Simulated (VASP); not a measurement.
# TiO2 (R-3m) in VASP: a series of runs

The runs below take TiO2 through single point, with PBEsol.

All numbers are computed with VASP 6.6.1; they aren't measurements. Logs are shortened: lines on timing, memory, paths and dates and some standing lists are left out, and cuts for length are marked.

## 1. The cell of the first run

Symmetry: R-3m, No. 166, trigonal system. The conventional cell has a = 2.919 Å, b = 2.919 Å, c = 13.535 Å, α = 90.00°, β = 90.00°, γ = 120.00°. Within 2.6 Å of Ti (site symmetry -3m) lie 6 O at 1.94 Å. O (site symmetry 3m) has 3 Ti at 1.94 Å and 4 O at 2.56 to 2.58 Å within 2.6 Å.

## 2. Single point, PBEsol

INCAR

```
PREC     = Accurate       # precision mode
ENCUT    = 520            # plane-wave cutoff, eV
EDIFF    = 1E-6           # SCF threshold, eV
ISMEAR   = 0              # smearing method
SIGMA    = 0.01           # smearing width, eV
LREAL    = False          # projectors in reciprocal space
LASPH    = True           # aspherical terms in the spheres
NELM     = 60             # most SCF steps
ALGO     = Normal         # electronic algorithm
ISIF     = 2              # what is computed and relaxed
LWAVE    = False          # write WAVECAR
LCHARG   = False          # write CHGCAR
GGA      = PS             # functional
NBANDS   = 19             # bands
```

KPOINTS

```
Automatic mesh
0
Gamma
  5 5 5
```

POSCAR

```
TiO2
1.0
    1.4596938952      0.8427535863      4.5115890863
   -1.4596938952      0.8427535863      4.5115890863
    0.0000000000     -1.6855104037      4.5115884827
Ti O
1 2
Direct
    0.0000000000      0.0000000000      0.0000000000
    0.5954616689      0.5954616689      0.5954616689
    0.4045383311      0.4045383311      0.4045383311
```

Potentials or basis: VASP PAW PBE potentials, release 64 (Ti_sv, O).

Launch:

```
cat potpaw_PBE.64/Ti_sv/POTCAR potpaw_PBE.64/O/POTCAR > POTCAR
mpirun -np 1 vasp_std > vasp.out
```

OUTCAR:

```text
PREC = Accurate
   ENCUT = 520
   EDIFF = 1E-6
   ISMEAR = 0
   LREAL = False
   LASPH = True
   NELM = 60
   ISIF = 2
   GGA = PS

 ion  position               nearest neighbor table
   1  0.000  0.000  0.000-   2 1.94   2 1.94   3 1.94   3 1.94   2 1.94   3 1.94
   2  0.595  0.595  0.595-   1 1.94   1 1.94   1 1.94
   3  0.405  0.405  0.405-   1 1.94   1 1.94   1 1.94

  LATTYP: Found a trigonal (rhomboedric) cell.
 ALAT       =     4.8161578004
 COS(alpha) =     0.8162818079

  Lattice vectors:

 A1 = (   1.4596938952,   0.8427535863,   4.5115890863)
 A2 = (  -1.4596938952,   0.8427535863,   4.5115890863)
 A3 = (   0.0000000000,  -1.6855104037,   4.5115884827)

Analysis of symmetry for initial positions (statically):
=====================================================================
 Subroutine PRICEL returns:
 Original cell was already a primitive cell.

 Routine SETGRP: Setting up the symmetry group for a
 trigonal (rhombohedral) supercell.

 Subroutine GETGRP returns: Found 12 space group operations
 (whereof 12 operations were pure point group operations)
 out of a pool of 12 trial point group operations.

The static configuration has the point symmetry D_3d.

Analysis of symmetry for dynamics (positions and initial velocities):
=====================================================================
 Subroutine PRICEL returns:
 Original cell was already a primitive cell.

 Routine SETGRP: Setting up the symmetry group for a
 trigonal (rhombohedral) supercell.

 Subroutine GETGRP returns: Found 12 space group operations
 (whereof 12 operations were pure point group operations)
 out of a pool of 12 trial point group operations.

The dynamic configuration has the point symmetry D_3d.

 Subroutine INISYM returns: Found 12 space group operations
 (whereof 12 operations are pure point group operations),
 and found     1 'primitive' translations

----------------------------------------------------------------------------------------

                                     Primitive cell

  volume of cell :      33.3000

  direct lattice vectors                    reciprocal lattice vectors
     1.459693895  0.842753586  4.511589086     0.342537570  0.197764141  0.073883848
    -1.459693895  0.842753586  4.511589086    -0.342537570  0.197764141  0.073883848
     0.000000000 -1.685510404  4.511588483     0.000000000 -0.395528334  0.073883706

  length of vectors
     4.816157800  4.816157800  4.816157800     0.402369812  0.402369812  0.402369812

  position of ions in fractional coordinates (direct lattice)
     0.000000000  0.000000000  0.000000000
     0.595461669  0.595461669  0.595461669
     0.404538331  0.404538331  0.404538331

  ion indices of the primitive-cell ions
   primitive index   ion index
                 1           1
                 2           2
                 3           3

----------------------------------------------------------------------------------------

 KPOINTS: Automatic mesh

Automatic generation of k-mesh.
 Grid dimensions read from file:
 generate k-points for:    5    5    5

 Generating k-lattice:

  Cartesian coordinates                     Fractional coordinates (reciprocal lattice)
     0.068507514  0.039552828  0.014776770     0.200000000  0.000000000 -0.000000000
    -0.068507514  0.039552828  0.014776770     0.000000000  0.200000000 -0.000000000
     0.000000000 -0.079105667  0.014776741     0.000000000  0.000000000  0.200000000

  Length of vectors
     0.080473962  0.080473962  0.080473962

  Shift w.r.t. Gamma in fractional coordinates (k-lattice)
     0.000000000  0.000000000  0.000000000

 Subroutine IBZKPT returns following result:
 ===========================================

 Found     19 irreducible k-points:

 Following reciprocal coordinates:
            Coordinates               Weight
  0.000000  0.000000  0.000000      1.000000
  0.200000  0.000000 -0.000000      6.000000
  0.400000  0.000000  0.000000      6.000000
  0.200000  0.200000 -0.000000      6.000000
  0.400000  0.200000 -0.000000     12.000000
 -0.400000  0.200000  0.000000     12.000000
[... 11 lines left out ...]
  0.400000  0.400000  0.400000      2.000000
 -0.400000  0.400000  0.400000      6.000000
   k-points           NKPTS =     19   k-points in BZ     NKDIM =     19   number of bands    NBANDS=     19
   number of dos      NEDOS =    301   number of ions     NIONS =      3
   total plane-waves  NPLWV =  46656
   dimension x,y,z NGX =    36 NGY =   36 NGZ =   36
   dimension x,y,z NGXF=    72 NGYF=   72 NGZF=   72
   ions per type =               1   2
   NGX,Y,Z   is equivalent  to a cutoff of  12.43, 12.43, 12.43 a.u.
   NGXF,Y,Z  is equivalent  to a cutoff of  24.85, 24.85, 24.85 a.u.
 SYSTEM =  unknown system
   PREC   = accura    normal or accurate (medium, high low for compatibility)
   ISTART =      0    job   : 0-new  1-cont  2-samecut
   ICHARG =      2    charge: 1-file 2-atom 10-const
   ISPIN  =      1    spin polarized calculation?
   LNONCOLLINEAR =      F non collinear calculations
   LSORBIT =      F    spin-orbit coupling
   LASPH  =      T    aspherical Exc in radial PAW
   ENCUT  =  520.0 eV  38.22 Ry    6.18 a.u.   8.95  8.95  8.95*2*pi/ulx,y,z
   NELM   =     60;   NELMIN=  2; NELMDL= -5     # of ELM steps
   EDIFF  = 0.1E-05   stopping-criterion for ELM
   LREAL  =      F    real-space projection
   EDIFFG = 0.1E-04   stopping-criterion for IOM
   NSW    =      0    number of steps for IOM
   IBRION =     -1    ionic relax: 0-MD 1-quasi-New 2-CG
   NFREE  =      0    steps in history (QN), initial steepest desc. (CG)
   ISIF   =      2    stress and relaxation
   ISYM   =      2    0-nonsym 1-usesym 2-fastsym
   POTIM  = 0.5000    time-step for ionic-motion
   TEBEG  =    0.0;   TEEND  =   0.0 temperature during run
   PSTRESS=    0.0 pullay stress
   NELECT =      24.0000    total number of electrons
   NUPDOWN=      -1.0000    fix difference up-down
   EMIN   =  10.00;   EMAX   =-10.00  energy-range for DOS
   EFERMI =   0.00;   METHOD = LEGACY
   ISMEAR =     0;   SIGMA  =   0.01  broadening in eV -4-tet -1-fermi 0-gaus
   EFERMI_NEDOS =   21; number of points for ismear=-14 and -15
   IALGO  =     38    algorithm
   IMIX   =      4    mixing-type and parameters
     AMIX     =   0.40;   BMIX     =  1.00
     AMIX_MAG =   1.60;   BMIX_MAG =  1.00
  volume/ion in A,a.u.               =      11.10        74.91
  Fermi-wavevector in a.u.,A,eV,Ry     =   1.467790  2.773721 29.312504  2.154408
  Thomas-Fermi vector in A             =   2.583366
   LORBIT       =      0    0 simple, 1 ext, 2 COOP (PROOUT), +10 PAW based schemes
   GGA     = PS    functional components
   LHFCALC =     F    Hartree Fock is set to
   AEXX    =    0.0000 exact exchange contribution
   IVDW    =     0    specifies the selected vdW correction
   LEPSILON=     F    determine dielectric tensor
   LRPA    =     F    only Hartree local field effects (RPA)
 non-spin polarized calculation
 Gauss-broadening in eV      SIGMA  =   0.01
  energy-cutoff  :      520.00
  volume of cell :       33.30
 maximum number of plane-waves:       931
   NGX = 17   NGY = 17   NGZ = 17

 number of electron      23.9999999 magnetization

 Free energy of the ion-electron system (eV)
  ---------------------------------------------------
  ext. energy  EPLUGINS =         0.00000000
  ---------------------------------------------------
  free energy    TOTEN  =       -27.52507059 eV

  energy without entropy =      -27.52507059  energy(sigma->0) =      -27.52507059

 E-fermi :   3.7558     XC(G=0): -11.0518

 val. band max:        3.6407949928   @ k =   0.2000   0.0000  -0.0000
 cond. band min:       6.0367654720   @ k =   0.0000   0.0000   0.0000
 fundamental gap:      2.3959704792
 Fermi energy:         3.7558127915

 k-point     1 :       0.0000    0.0000    0.0000
  band No.  band energies     occupation
      1     -52.6864      2.00000
      2     -29.0943      2.00000
      3     -28.7514      2.00000
      4     -28.7514      2.00000
      5     -14.5045      2.00000
      6     -12.2692      2.00000
[... 11 lines left out ...]
     18      11.3722      0.00000
     19      15.3852      0.00000

 k-point     2 :       0.2000    0.0000   -0.0000
  band No.  band energies     occupation
      1     -52.6523      2.00000
      2     -29.0458      2.00000
      3     -29.0135      2.00000
      4     -28.8022      2.00000
      5     -13.9529      2.00000
      6     -12.5843      2.00000
[... 11 lines left out ...]
     18      12.8086      0.00000
     19      17.1816      0.00000

 k-point     3 :       0.4000    0.0000    0.0000
  band No.  band energies     occupation
      1     -52.5964      2.00000
      2     -29.4444      2.00000
      3     -28.9327      2.00000
      4     -28.8832      2.00000
      5     -13.3361      2.00000
      6     -12.7408      2.00000
[... 11 lines left out ...]
     18      14.7664      0.00000
     19      17.0975      0.00000

 k-point     4 :       0.2000    0.2000   -0.0000
  band No.  band energies     occupation
      1     -52.6523      2.00000
      2     -29.0454      2.00000
      3     -29.0140      2.00000
      4     -28.8022      2.00000
      5     -13.9469      2.00000
      6     -12.5928      2.00000
[... 297 lines left out ...]
     18      15.0922      0.00000
     19      16.9501      0.00000

 k-point    18 :       0.4000    0.4000    0.4000
  band No.  band energies     occupation
      1     -52.6864      2.00000
      2     -29.0977      2.00000
      3     -28.7515      2.00000
      4     -28.7515      2.00000
      5     -14.2964      2.00000
      6     -12.5836      2.00000
[... 11 lines left out ...]
     18      12.8203      0.00000
     19      14.5634      0.00000

 k-point    19 :      -0.4000    0.4000    0.4000
  band No.  band energies     occupation
      1     -52.6522      2.00000
      2     -29.0474      2.00000
      3     -29.0142      2.00000
      4     -28.8022      2.00000
      5     -13.7324      2.00000
      6     -12.8629      2.00000
[... 11 lines left out ...]
     18      14.0854      0.00000
     19      15.7881      0.00000

------------------------ aborting loop because EDIFF is reached ----------------------------------------

  FORCE on cell =-STRESS in cart. coord.  units (eV):
  Direction    XX          YY          ZZ          XY          YZ          ZX
  --------------------------------------------------------------------------------------
  -------------------------------------------------------------------------------------
  Total        1.8734369      1.8734369      1.7388550      0.0000000      0.0000000      0.0000000
  in kB       90.1375876     90.1375876     83.6623846      0.0000000      0.0000015      0.0000000
  external PRESSURE =      87.9791866 kB  Pullay stress =       0.0000000 kB

 VOLUME and BASIS-vectors are now :
 -----------------------------------------------------------------------------
  energy-cutoff  :      520.00
  volume of cell :       33.30
      direct lattice vectors                 reciprocal lattice vectors
     1.459693895  0.842753586  4.511589086     0.342537570  0.197764141  0.073883848
    -1.459693895  0.842753586  4.511589086    -0.342537570  0.197764141  0.073883848
     0.000000000 -1.685510404  4.511588483     0.000000000 -0.395528334  0.073883706

 POSITION                                       TOTAL-FORCE (eV/Angst)
 -----------------------------------------------------------------------------------
      0.00000      0.00000      0.00000         0.000000      0.000000     -0.000000
      0.00000     -0.00000      8.05943         0.000000      0.000000     -0.067163
      0.00000     -0.00000      5.47533         0.000000     -0.000000      0.067163
 -----------------------------------------------------------------------------------
    total drift:                               -0.000000      0.000000      0.000000

  FREE ENERGIE OF THE ION-ELECTRON SYSTEM (eV)
  ---------------------------------------------------
  free  energy   TOTEN  =       -27.5250705873 eV

  energy  without entropy=      -27.5250705873  energy(sigma->0) =      -27.52507059
```

Wall time 16 s (1 thread of AMD EPYC 9R45 (Zen 5), shared host); peak memory 0.17 GiB.

What came out:

| Property | Result |
| --- | --- |
| Free energy | -27.5251 eV |
| Pressure | 8.8 GPa |
| Largest force | 0.067 eV/Å |
| Band gap on the k mesh | 2.40 eV (least direct gap 2.62 eV) |

Forces in eV/Å, atoms in the order of the input:
```
Ti   0.000  0.000  0.000
O    0.000  0.000 -0.067
O    0.000  0.000  0.067
```

Stress tensor (GPa, compression positive):
```
9.01 0.00 0.00
0.00 9.01 0.00
0.00 0.00 8.37
```

Caveat: the k points lie up to 0.51 Å⁻¹ apart; the PAW data sets were made with another functional, which shifts forces and pressure a little.

[end of part 1 of 2]
